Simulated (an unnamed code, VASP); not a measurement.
# One calculation of Ta2N, two programs

```
Ta N
1.0
     5.26371    0.00000    0.00000
    -2.63186    4.55851    0.00000
     0.00000    0.00000    4.91213
Ta N
6 3
Direct
  0.66697 0.66697 0.75267
  0.00000 0.33303 0.75267
  0.33303 0.00000 0.75267
  0.33303 0.33303 0.24733
  0.00000 0.66697 0.24733
  0.66697 0.00000 0.24733
  0.66667 0.33333 0.50000
  0.33333 0.66667 0.50000
  0.00000 0.00000 0.00000
```

Alike in both runs: functional PBEsol; k mesh 9 × 9 × 8; occupations gaussian, width 0.1 eV; no spin polarisation.

The unnamed code relaxed the structure, and its values are those at the end. VASP's run is a single point on that final structure, the one shown.

|  | VASP | unnamed code |
| --- | --- | --- |
| version | VASP 6.6.1 | unnamed code |
| potentials or method | VASP PAW PBE potentials, release 64 (Ta_pv, N) | scalar-relativistic, plane waves, PAW |
| plane-wave cutoff (eV) | 520 | 420 |
| valence electrons in the cell | 81 | 93 |

```tsv
	VASP	unnamed code	unnamed code less VASP
gap on the k mesh at the Fermi level (eV)	none	none	-
pressure (GPa)	0.6	0.0	-0.63
rms of the force components (eV/Å)	0.008	0.000	-0.0080
```

VASP's potentials were made for PBE, not for PBEsol, and the unnamed code warns of the same on its side. A gap of «none» marks a metal or a gap that the smearing closes. VASP's potentials hold 81 valence electrons a cell and the unnamed code's 93, so a difference there can come from the potentials and not from the codes.

Spin-orbit coupling is off throughout.

How long it took:

- unnamed code: 19 s of wall time on 8 threads of an Intel Xeon 6975P-C (Granite Rapids), started by `dft run input.yaml --threads 8 --pin off --max-ram 24576MiB --backend cpu --events-out ev --progress --plain --runs-dir out`.

Each run was timed once on a shared host, so it is rough. The unnamed code's time covers its whole relaxation, of 8 steps. The unnamed code was a development build.
